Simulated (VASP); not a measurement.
# Mg2C3 (P4/mmm) in VASP: a series of runs

Mg2C3 is run at these levels: PBE; tasks: single point.

All numbers are computed with VASP 6.6.1; they aren't measurements. Logs are shortened: lines on timing, memory, paths and dates and some standing lists are left out, and cuts for length are marked.

**1. The cell of the first run**

The structure is tetragonal, space group P4/mmm (No. 123). The conventional cell has a = 3.857 Å, b = 3.857 Å, c = 5.422 Å, α = 90.00°, β = 90.00°, γ = 90.00°. Within 3.1 Å of Mg (site symmetry mmm) lie 4 C at 2.38 Å and 4 Mg at 2.73 Å. Within 1.8 Å of C (site symmetry 4mm) lie 1 C at 1.31 Å. Within 1.8 Å of C (site symmetry 4/mmm) lie 2 C at 1.31 Å.

The cell was generated, and may not be a known phase.

**2. Single point, PBE**

INCAR

```
SYSTEM = Mg2C3
PREC = Accurate
ENCUT = 600
EDIFF = 1E-6
ISMEAR = 0
SIGMA = 0.2
LREAL = .False.
LASPH = .True.
NELM = 120
ALGO = Normal
ISIF = 2
LWAVE = .False.
LCHARG = .True.
GGA = PE
LELF = .True.
LVHAR = .True.
NBANDS = 16
GGA_COMPAT = .False.
```

KPOINTS

```
Automatic mesh
0
Gamma
  5 5 2
  0 0 0
```

POSCAR

```
Mg2C3
1.0
    3.8573972740      0.0000000000      0.0000000000
    0.0000000000      3.8573972740      0.0000000000
    0.0000000000      0.0000000000      5.4224929530
Mg C
2 3
Direct
    0.5000000000      0.0000000000      0.0000000000
    0.0000000000      0.5000000000      0.0000000000
    0.0000000000      0.0000000000      0.7420474054
    0.0000000000      0.0000000000      0.2579525946
    0.0000000000      0.0000000000      0.5000000000
```

Potentials or basis: VASP PAW PBE potentials, release 64 (Mg, C).

Started as:

```sh
$ cat potpaw_PBE.64/Mg/POTCAR potpaw_PBE.64/C/POTCAR > POTCAR
$ mpirun -np 1 vasp_std > vasp.out
```

OUTCAR:

```text
SYSTEM = Mg2C3
   PREC = Accurate
   ENCUT = 600
   EDIFF = 1E-6
   ISMEAR = 0
   LREAL = .False.
   LASPH = .True.
   NELM = 120
   ISIF = 2
   GGA = PE

 ion  position               nearest neighbor table
   1  0.500  0.000  0.000-   3 2.38   4 2.38   3 2.38   4 2.38   2 2.73   2 2.73   2 2.73   2 2.73

   2  0.000  0.500  0.000-   3 2.38   4 2.38   3 2.38   4 2.38   1 2.73   1 2.73   1 2.73   1 2.73

   3  0.000  0.000  0.742-   5 1.31   2 2.38   1 2.38   2 2.38   1 2.38
   4  0.000  0.000  0.258-   5 1.31   2 2.38   1 2.38   2 2.38   1 2.38
   5  0.000  0.000  0.500-   3 1.31   4 1.31

  LATTYP: Found a simple tetragonal cell.
 ALAT       =     3.8573972740
 C/A-ratio  =     1.4057387839

  Lattice vectors:

 A1 = (   3.8573972740,   0.0000000000,   0.0000000000)
 A2 = (   0.0000000000,   3.8573972740,   0.0000000000)
 A3 = (   0.0000000000,   0.0000000000,   5.4224929530)

Analysis of symmetry for initial positions (statically):
=====================================================================
 Subroutine PRICEL returns:
 Original cell was already a primitive cell.

 Routine SETGRP: Setting up the symmetry group for a
 simple tetragonal supercell.

 Subroutine GETGRP returns: Found 16 space group operations
 (whereof 16 operations were pure point group operations)
 out of a pool of 16 trial point group operations.

The static configuration has the point symmetry D_4h.

Analysis of symmetry for dynamics (positions and initial velocities):
=====================================================================
 Subroutine PRICEL returns:
 Original cell was already a primitive cell.

 Routine SETGRP: Setting up the symmetry group for a
 simple tetragonal supercell.

 Subroutine GETGRP returns: Found 16 space group operations
 (whereof 16 operations were pure point group operations)
 out of a pool of 16 trial point group operations.

The dynamic configuration has the point symmetry D_4h.

 Subroutine INISYM returns: Found 16 space group operations
 (whereof 16 operations are pure point group operations),
 and found     1 'primitive' translations

----------------------------------------------------------------------------------------

                                     Primitive cell

  volume of cell :      80.6841

  direct lattice vectors                    reciprocal lattice vectors
     3.857397274  0.000000000  0.000000000     0.259242160  0.000000000  0.000000000
     0.000000000  3.857397274  0.000000000     0.000000000  0.259242160  0.000000000
     0.000000000  0.000000000  5.422492953     0.000000000  0.000000000  0.184417022

  length of vectors
     3.857397274  3.857397274  5.422492953     0.259242160  0.259242160  0.184417022

  position of ions in fractional coordinates (direct lattice)
     0.500000000  0.000000000  0.000000000
     0.000000000  0.500000000  0.000000000
     0.000000000  0.000000000  0.742047405
     0.000000000  0.000000000  0.257952595
     0.000000000  0.000000000  0.500000000

  ion indices of the primitive-cell ions
   primitive index   ion index
                 1           1
                 2           2
                 3           3
                 4           4
                 5           5

----------------------------------------------------------------------------------------

 KPOINTS: Automatic mesh

Automatic generation of k-mesh.
 Grid dimensions read from file:
 generate k-points for:    5    5    2

 Generating k-lattice:

  Cartesian coordinates                     Fractional coordinates (reciprocal lattice)
     0.051848432  0.000000000  0.000000000     0.200000000  0.000000000  0.000000000
     0.000000000  0.051848432  0.000000000     0.000000000  0.200000000  0.000000000
     0.000000000  0.000000000  0.092208511     0.000000000  0.000000000  0.500000000

  Length of vectors
     0.051848432  0.051848432  0.092208511

  Shift w.r.t. Gamma in fractional coordinates (k-lattice)
     0.000000000  0.000000000  0.000000000

 Subroutine IBZKPT returns following result:
 ===========================================

 Found     12 irreducible k-points:

 Following reciprocal coordinates:
            Coordinates               Weight
  0.000000  0.000000  0.000000      1.000000
  0.200000  0.000000  0.000000      4.000000
  0.400000  0.000000  0.000000      4.000000
  0.200000  0.200000  0.000000      4.000000
  0.400000  0.200000  0.000000      8.000000
  0.400000  0.400000  0.000000      4.000000
  0.000000  0.000000  0.500000      1.000000
  0.200000  0.000000  0.500000      4.000000
  0.400000  0.000000  0.500000      4.000000
  0.200000  0.200000  0.500000      4.000000
  0.400000  0.200000  0.500000      8.000000
  0.400000  0.400000  0.500000      4.000000
   k-points           NKPTS =     12   k-points in BZ     NKDIM =     12   number of bands    NBANDS=     16
   number of dos      NEDOS =    301   number of ions     NIONS =      5
   total plane-waves  NPLWV =  49152
   dimension x,y,z NGX =    32 NGY =   32 NGZ =   48
   dimension x,y,z NGXF=    64 NGYF=   64 NGZF=   96
   ions per type =               2   3
   NGX,Y,Z   is equivalent  to a cutoff of  13.79, 13.79, 14.72 a.u.
   NGXF,Y,Z  is equivalent  to a cutoff of  27.58, 27.58, 29.43 a.u.
 SYSTEM =  Mg2C3
   PREC   = accura    normal or accurate (medium, high low for compatibility)
   ISTART =      0    job   : 0-new  1-cont  2-samecut
   ICHARG =      2    charge: 1-file 2-atom 10-const
   ISPIN  =      1    spin polarized calculation?
   LNONCOLLINEAR =      F non collinear calculations
   LSORBIT =      F    spin-orbit coupling
   LASPH  =      T    aspherical Exc in radial PAW
   ENCUT  =  600.0 eV  44.10 Ry    6.64 a.u.   7.70  7.70 10.83*2*pi/ulx,y,z
   NELM   =    120;   NELMIN=  2; NELMDL= -5     # of ELM steps
   EDIFF  = 0.1E-05   stopping-criterion for ELM
   LREAL  =      F    real-space projection
   EDIFFG = 0.1E-04   stopping-criterion for IOM
   NSW    =      0    number of steps for IOM
   IBRION =     -1    ionic relax: 0-MD 1-quasi-New 2-CG
   NFREE  =      0    steps in history (QN), initial steepest desc. (CG)
   ISIF   =      2    stress and relaxation
   ISYM   =      2    0-nonsym 1-usesym 2-fastsym
   POTIM  = 0.5000    time-step for ionic-motion
   TEBEG  =    0.0;   TEEND  =   0.0 temperature during run
   PSTRESS=    0.0 pullay stress
   NELECT =      16.0000    total number of electrons
   NUPDOWN=      -1.0000    fix difference up-down
   EMIN   =  10.00;   EMAX   =-10.00  energy-range for DOS
   EFERMI =   0.00;   METHOD = LEGACY
   ISMEAR =     0;   SIGMA  =   0.20  broadening in eV -4-tet -1-fermi 0-gaus
   EFERMI_NEDOS =   21; number of points for ismear=-14 and -15
   IALGO  =     38    algorithm
   IMIX   =      4    mixing-type and parameters
     AMIX     =   0.40;   BMIX     =  1.00
     AMIX_MAG =   1.60;   BMIX_MAG =  1.00
  volume/ion in A,a.u.               =      16.14       108.90
  Fermi-wavevector in a.u.,A,eV,Ry     =   0.954668  1.804060 12.400220  0.911390
  Thomas-Fermi vector in A             =   2.083435
   LORBIT       =      0    0 simple, 1 ext, 2 COOP (PROOUT), +10 PAW based schemes
   GGA     = PE    functional components
   LHFCALC =     F    Hartree Fock is set to
   AEXX    =    0.0000 exact exchange contribution
   IVDW    =     0    specifies the selected vdW correction
   LEPSILON=     F    determine dielectric tensor
   LRPA    =     F    only Hartree local field effects (RPA)
 non-spin polarized calculation
 Gauss-broadening in eV      SIGMA  =   0.20
  energy-cutoff  :      600.00
  volume of cell :       80.68
 maximum number of plane-waves:      2717
 NGX is ok and might be reduce to    32
   NGX = 15   NGY = 15   NGZ = 21

 number of electron      16.0000000 magnetization

 Free energy of the ion-electron system (eV)
  ---------------------------------------------------
  ext. energy  EPLUGINS =         0.00000000
  ---------------------------------------------------
  free energy    TOTEN  =       -27.13322223 eV

  energy without entropy =      -27.07868076  energy(sigma->0) =      -27.10595149

 E-fermi :   1.4734     XC(G=0):  -8.4491

 val. band max:        1.4708258361   @ k =   0.2000   0.2000   0.0000
 cond. band min:       1.5232892619   @ k =   0.2000   0.0000   0.0000
 fundamental gap:      0.0524634258
 Fermi energy:         1.4733712600

 k-point     1 :       0.0000    0.0000    0.0000
  band No.  band energies     occupation
      1     -13.1381      2.00000
      2      -9.9685      2.00000
      3      -5.9685      2.00000
      4      -1.9029      2.00000
      5      -1.9029      2.00000
      6      -1.0919      2.00000
[... 8 lines left out ...]
     15      10.8874      0.00000
     16      10.9342      0.00000

 k-point     2 :       0.2000    0.0000    0.0000
  band No.  band energies     occupation
      1     -13.0892      2.00000
      2      -9.9345      2.00000
      3      -5.7806      2.00000
      4      -2.5267      2.00000
      5      -1.8502      2.00000
      6      -1.0216      2.00000
[... 8 lines left out ...]
     15       9.2837      0.00000
     16      10.1522      0.00000

 k-point     3 :       0.4000    0.0000    0.0000
  band No.  band energies     occupation
      1     -13.0074      2.00000
      2      -9.8784      2.00000
      3      -5.3616      2.00000
      4      -3.4693      2.00000
      5      -1.7618      2.00000
      6      -0.8418      2.00000
[... 8 lines left out ...]
     15       9.3439      0.00000
     16      10.4144      0.00000
[... 134 lines left out ...]
 k-point    11 :       0.4000    0.2000    0.5000
  band No.  band energies     occupation
      1     -12.8784      2.00000
      2     -10.1764      2.00000
      3      -4.1198      2.00000
      4      -2.6361      2.00000
      5      -2.0715      2.00000
      6      -1.7626      2.00000
[... 8 lines left out ...]
     15       9.2450      0.00000
     16      11.3625      0.00000

 k-point    12 :       0.4000    0.4000    0.5000
  band No.  band energies     occupation
      1     -12.8189      2.00000
      2     -10.0818      2.00000
      3      -3.8225      2.00000
      4      -2.5013      2.00000
      5      -2.4412      2.00000
      6      -1.7989      2.00000
[... 8 lines left out ...]
     15      10.9592      0.00000
     16      11.3983      0.00000

------------------------ aborting loop because EDIFF is reached ----------------------------------------

  FORCE on cell =-STRESS in cart. coord.  units (eV):
  Direction    XX          YY          ZZ          XY          YZ          ZX
  --------------------------------------------------------------------------------------
  -------------------------------------------------------------------------------------
  Total       -0.0029279     -0.0029279     -0.0012265      0.0000000      0.0000000      0.0000000
  in kB       -0.0581402     -0.0581402     -0.0243554      0.0000000      0.0000000      0.0000000
  external PRESSURE =      -0.0468786 kB  Pullay stress =       0.0000000 kB

 VOLUME and BASIS-vectors are now :
 -----------------------------------------------------------------------------
  energy-cutoff  :      600.00
  volume of cell :       80.68
      direct lattice vectors                 reciprocal lattice vectors
     3.857397274  0.000000000  0.000000000     0.259242160  0.000000000  0.000000000
     0.000000000  3.857397274  0.000000000     0.000000000  0.259242160  0.000000000
     0.000000000  0.000000000  5.422492953     0.000000000  0.000000000  0.184417022

 POSITION                                       TOTAL-FORCE (eV/Angst)
 -----------------------------------------------------------------------------------
      1.92870      0.00000      0.00000         0.000000     -0.000000     -0.000000
      0.00000      1.92870      0.00000         0.000000     -0.000000     -0.000000
      0.00000      0.00000      4.02375         0.000000      0.000000      0.039812
      0.00000      0.00000      1.39875        -0.000000     -0.000000     -0.039812
      0.00000      0.00000      2.71125         0.000000     -0.000000     -0.000000
 -----------------------------------------------------------------------------------
    total drift:                                0.000000     -0.000000      0.000000

  FREE ENERGIE OF THE ION-ELECTRON SYSTEM (eV)
  ---------------------------------------------------
  free  energy   TOTEN  =       -27.1332222256 eV

  energy  without entropy=      -27.0786807584  energy(sigma->0) =      -27.10595149
```

It took 24 s on 1 thread of Intel Xeon (Emerald Rapids), shared host; peak memory 0.21 GiB.

Results:

| Quantity | Value |
| --- | --- |
| Free energy | -27.1332 eV |
| Pressure | 0.0 GPa |
| Largest force | 0.040 eV/Å |
| Band gap on the k mesh | zero (bands 8 and 9 overlap by 0.72 eV) |

Forces in eV/Å, atoms in the order of the input:
```
Mg   0.000  0.000  0.000
Mg   0.000  0.000  0.000
C    0.000  0.000  0.040
C    0.000  0.000 -0.040
C    0.000  0.000  0.000
```

Levels at points of the mesh, in eV from the Fermi level:
```
           k point  band 4  band 5  band 6  band 7  band 8  band 9  band 10  band 11  band 12  band 13
(0.00, 0.00, 0.00)   -3.38   -3.38   -2.57    0.19    0.42    0.42     3.47     3.47     5.54     5.64
(0.00, 0.00, 0.50)   -3.77   -3.11   -3.11   -0.68   -0.68    0.55     3.54     6.03     6.03     7.11
```

Caveat: the k points lie up to 0.58 Å⁻¹ apart, too coarse for converged energies and pressures of a metal.

(Continued in part 2 of 2.)

The gap in the log of VASP goes by the Fermi energy; the results here count the filled bands.